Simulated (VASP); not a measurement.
# Dy2H (I4/mcm) in VASP: single point with PBE

Aim: the single point of Dy2H with PBE.

All numbers are computed with VASP 6.6.1; they aren't measurements. Logs are shortened: lines on timing, memory, paths and dates and some standing lists are left out, and cuts for length are marked.

## 1. The cell of the first run

It takes space group I4/mcm (No. 140, tetragonal). The conventional cell has a = 6.636 Å, b = 6.636 Å, c = 5.841 Å, α = 90.00°, β = 90.00°, γ = 90.00°. Within 3.8 Å of Dy (site symmetry m2m) lie 4 H at 2.87 Å and 11 Dy at 3.11 to 3.66 Å. Within 3.8 Å of H (site symmetry 422) lie 8 Dy at 2.87 Å and 2 H at 2.92 Å.

The cell was built from a structure type or drawn by symmetry, and may not be a known phase.

## 2. Single point, PBE

Contents of INCAR:

```
PREC = Accurate ; ENCUT = 500
EDIFF = 1E-6 ; ISMEAR = 0
SIGMA = 0.2 ; LREAL = F
LASPH = T ; NELM = 200
ALGO = Normal ; ISIF = 2
LWAVE = F ; LCHARG = F
GGA = PE ; NBANDS = 28
GGA_COMPAT = F ; LMAXMIX = 6
```

Contents of KPOINTS:

```
regular mesh
0
Gamma
  4 4 4
```

Contents of POSCAR:

```
Dy2H
1.0
   -3.3180871651      3.3180871651      2.9205294013
    3.3180871651     -3.3180871651      2.9205294013
    3.3180871651      3.3180871651     -2.9205294013
Dy H
4 2
Direct
    0.1659244509      0.6659244509      0.8318489019
    0.3340755491      0.1659244509      0.5000000000
    0.6659244509      0.8340755491      0.5000000000
    0.8340755491      0.3340755491      0.1681510981
    0.7500000000      0.7500000000      0.0000000000
    0.2500000000      0.2500000000      0.0000000000
```

Potentials or basis: VASP PAW PBE potentials, release 64 (Dy_3, H), 4f in core.

Launch:

```sh
cat potpaw_PBE.64/Dy_3/POTCAR potpaw_PBE.64/H/POTCAR > POTCAR
mpirun -np 1 vasp_std > vasp.out
```

OUTCAR:

```text
PREC = Accurate
   ENCUT = 500
   EDIFF = 1E-6
   ISMEAR = 0
   LREAL = F
   LASPH = T
   NELM = 200
   ISIF = 2
   GGA = PE

 ion  position               nearest neighbor table
   1  0.166  0.666  0.832-   4 3.11   4 3.32   4 3.32   2 3.50   3 3.50   2 3.50   3 3.50   2 3.66
                             3 3.66   2 3.66   3 3.66
   2  0.334  0.166  0.500-   3 3.11   3 3.32   3 3.32   1 3.50   4 3.50   1 3.50   4 3.50   1 3.66
                             4 3.66   4 3.66   1 3.66
   3  0.666  0.834  0.500-   2 3.11   2 3.32   2 3.32   4 3.50   1 3.50   4 3.50   1 3.50   1 3.66
                             4 3.66   4 3.66   1 3.66
   4  0.834  0.334  0.168-   1 3.11   1 3.32   1 3.32   2 3.50   3 3.50   3 3.50   2 3.50   2 3.66
                             3 3.66   3 3.66   2 3.66
   5  0.750  0.750  0.000-
   6  0.250  0.250  0.000-

  LATTYP: Found a body centered tetragonal cell.
 ALAT       =     6.6361743302
 C/A-ratio  =     0.8801846534

  Lattice vectors:

 A1 = (  -3.3180871651,   3.3180871651,   2.9205294013)
 A2 = (   3.3180871651,  -3.3180871651,   2.9205294013)
 A3 = (   3.3180871651,   3.3180871651,  -2.9205294013)

Analysis of symmetry for initial positions (statically):
=====================================================================
 Subroutine PRICEL returns:
 Original cell was already a primitive cell.

 Routine SETGRP: Setting up the symmetry group for a
 body centered tetragonal supercell.

 Subroutine GETGRP returns: Found 16 space group operations
 (whereof  8 operations were pure point group operations)
 out of a pool of 16 trial point group operations.

The static configuration has the point symmetry C_4h.
 The point group associated with its full space group is D_4h.

Analysis of symmetry for dynamics (positions and initial velocities):
=====================================================================
 Subroutine PRICEL returns:
 Original cell was already a primitive cell.

 Routine SETGRP: Setting up the symmetry group for a
 body centered tetragonal supercell.

 Subroutine GETGRP returns: Found 16 space group operations
 (whereof  8 operations were pure point group operations)
 out of a pool of 16 trial point group operations.

The dynamic configuration has the point symmetry C_4h.
 The point group associated with its full space group is D_4h.

 Subroutine INISYM returns: Found 16 space group operations
 (whereof  8 operations are pure point group operations),
 and found     1 'primitive' translations
[... 91 lines left out ...]
   EDIFF  = 0.1E-05   stopping-criterion for ELM
   LREAL  =      F    real-space projection
   EDIFFG = 0.1E-04   stopping-criterion for IOM
   NSW    =      0    number of steps for IOM
   IBRION =     -1    ionic relax: 0-MD 1-quasi-New 2-CG
   NFREE  =      0    steps in history (QN), initial steepest desc. (CG)
   ISIF   =      2    stress and relaxation
   ISYM   =      2    0-nonsym 1-usesym 2-fastsym
   POTIM  = 0.5000    time-step for ionic-motion
   TEBEG  =    0.0;   TEEND  =   0.0 temperature during run
   PSTRESS=    0.0 pullay stress
   NELECT =      38.0000    total number of electrons
   NUPDOWN=      -1.0000    fix difference up-down
   EMIN   =  10.00;   EMAX   =-10.00  energy-range for DOS
   EFERMI =   0.00;   METHOD = LEGACY
   ISMEAR =     0;   SIGMA  =   0.20  broadening in eV -4-tet -1-fermi 0-gaus
   EFERMI_NEDOS =   21; number of points for ismear=-14 and -15
   IALGO  =     38    algorithm
   IMIX   =      4    mixing-type and parameters
     AMIX     =   0.40;   BMIX     =  1.00
     AMIX_MAG =   1.60;   BMIX_MAG =  1.00
  volume/ion in A,a.u.               =      21.44       144.66
  Fermi-wavevector in a.u.,A,eV,Ry     =   1.090361  2.060484 16.175791  1.188887
  Thomas-Fermi vector in A             =   2.226584
   LORBIT       =      0    0 simple, 1 ext, 2 COOP (PROOUT), +10 PAW based schemes
   GGA     = PE    functional components
   LHFCALC =     F    Hartree Fock is set to
   AEXX    =    0.0000 exact exchange contribution
   IVDW    =     0    specifies the selected vdW correction
   LEPSILON=     F    determine dielectric tensor
   LRPA    =     F    only Hartree local field effects (RPA)
 non-spin polarized calculation
 Gauss-broadening in eV      SIGMA  =   0.20
  energy-cutoff  :      500.00
  volume of cell :      128.62
 maximum number of plane-waves:      3290
   NGX = 21   NGY = 21   NGZ = 21

 number of electron      37.9999999 magnetization

 Free energy of the ion-electron system (eV)
  ---------------------------------------------------
  ext. energy  EPLUGINS =         0.00000000
  ---------------------------------------------------
  free energy    TOTEN  =       -24.42347695 eV

  energy without entropy =      -24.31937284  energy(sigma->0) =      -24.37142489

 E-fermi :   3.4823     XC(G=0):  -9.9832

 val. band max:        3.4536810423   @ k =  -0.2500  -0.2500   0.2500
 cond. band min:       3.4907906750   @ k =   0.5000   0.5000   0.5000
 fundamental gap:      0.0371096327
 Fermi energy:         3.4822766411

 k-point     1 :       0.0000    0.0000    0.0000
  band No.  band energies     occupation
      1     -20.2470      2.00000
      2     -20.1533      2.00000
      3     -20.1533      2.00000
      4     -20.0890      2.00000
      5     -20.0890      2.00000
      6     -20.0749      2.00000
[... 392 lines left out ...]
     27       5.5991      0.00000
     28       6.5316      0.00000

------------------------ aborting loop because EDIFF is reached ----------------------------------------

  FORCE on cell =-STRESS in cart. coord.  units (eV):
  Direction    XX          YY          ZZ          XY          YZ          ZX
  --------------------------------------------------------------------------------------
  -------------------------------------------------------------------------------------
  Total        0.0954438      0.0954438      0.2252656      0.0000000     -0.0000000      0.0000000
  in kB        1.1889433      1.1889433      2.8061339      0.0000000     -0.0000000      0.0000000
  external PRESSURE =       1.7280068 kB  Pullay stress =       0.0000000 kB

 VOLUME and BASIS-vectors are now :
 -----------------------------------------------------------------------------
  energy-cutoff  :      500.00
  volume of cell :      128.62
      direct lattice vectors                 reciprocal lattice vectors
    -3.318087165  3.318087165  2.920529401     0.000000000  0.150689230  0.171201838
     3.318087165 -3.318087165  2.920529401     0.150689230  0.000000000  0.171201838
     3.318087165  3.318087165 -2.920529401     0.150689230  0.150689230  0.000000000

 POSITION                                       TOTAL-FORCE (eV/Angst)
 -----------------------------------------------------------------------------------
      4.41919      1.10110     -0.00000        -0.002515     -0.002515      0.000000
      1.10110      2.21698      0.00000        -0.002515      0.002515     -0.000000
      2.21698      1.10110      2.92053         0.002515     -0.002515     -0.000000
     -1.10110      2.21698      2.92053         0.002515      0.002515      0.000000
      0.00000      0.00000      4.38079        -0.000000      0.000000     -0.000000
      0.00000      0.00000      1.46026        -0.000000      0.000000     -0.000000
 -----------------------------------------------------------------------------------
    total drift:                               -0.000000     -0.000000      0.000000

  FREE ENERGIE OF THE ION-ELECTRON SYSTEM (eV)
  ---------------------------------------------------
  free  energy   TOTEN  =       -24.4234769464 eV

  energy  without entropy=      -24.3193728371  energy(sigma->0) =      -24.37142489
```

stdout:

```text
POSCAR found type information on POSCAR DyH
 POSCAR found :  2 types and       6 ions
 scaLAPACK will be used
 LDA part: xc-table for (Slater+PW92), standard interpolation
 POSCAR, INCAR and KPOINTS ok, starting setup
 FFT: planning ... GRIDC
 FFT: planning ... GRID_SOFT
 FFT: planning ... GRID
 WAVECAR not read
 entering main loop
```

Run time: 39 s. Hardware: 1 thread of AMD EPYC 7R13 (Zen 3), shared host; peak memory 0.21 GiB.

What came out:

```
Free energy            : -24.4235 eV
Pressure               : 0.2 GPa
Largest force          : 0.004 eV/Å
Band gap on the k mesh : zero (bands 19 and 20 overlap by 0.31 eV)
```

Forces on the atoms (eV/Å):
```
Dy  -0.003 -0.003  0.000
Dy  -0.003  0.003  0.000
Dy   0.003 -0.003  0.000
Dy   0.003  0.003  0.000
H    0.000  0.000  0.000
H    0.000  0.000  0.000
```

Caveat: spin-orbit coupling is left out, which moves the levels of the heavy elements; the 4f electrons are frozen in the core, so they carry no moment and show no levels. Spin polarisation is off, so any magnetic state and its effect on volume and gap are missing.
